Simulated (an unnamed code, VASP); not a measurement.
AlP: VASP beside the unnamed code

```
Al P
1.0
     3.89390    0.00000    0.00000
     0.00000    5.50680    0.00000
     0.00000    0.00000   26.68169
Al P
7 7
Direct
  0.50000 0.50000 0.28109
  0.00000 0.00000 0.35406
  0.50000 0.50000 0.42703
  0.00000 0.00000 0.50000
  0.50000 0.50000 0.57297
  0.00000 0.00000 0.64594
  0.50000 0.50000 0.71891
  0.00000 0.75000 0.28109
  0.50000 0.25000 0.35406
  0.00000 0.75000 0.42703
  0.50000 0.25000 0.50000
  0.00000 0.75000 0.57297
  0.50000 0.25000 0.64594
  0.00000 0.75000 0.71891
```

Alike in both runs: task relaxation of the atoms; functional PBE; k mesh 7 × 5 × 1; occupations gaussian, width 0.05 eV; no spin polarisation.

|  | VASP | unnamed code |
| --- | --- | --- |
| version | VASP 6.6.1 | unnamed code |
| potentials or method | VASP PAW PBE potentials, release 64 (Al, P) | scalar-relativistic, plane waves, PAW |
| plane-wave cutoff (eV) | 450 | 420 |
| valence electrons in the cell | 56 | 56 |

The unnamed code gave:

| Item | Value |
| --- | --- |
| gap on the k mesh at the Fermi level, each at its own relaxed structure (eV) | 1.24 |

Problem. What did VASP give for the same quantities?

Solution. gap on the k mesh at the Fermi level, each at its own relaxed structure (eV): 1.23.

The unnamed code's warnings: xc potential rough in thin density.

Wall times: PBE relaxation in the unnamed code, 4.4 min on one thread of Arm Neoverse V2. The times give a sense of scale, and aren't a controlled comparison. The hosts were shared, so the times are rough. The unnamed code was a development build.
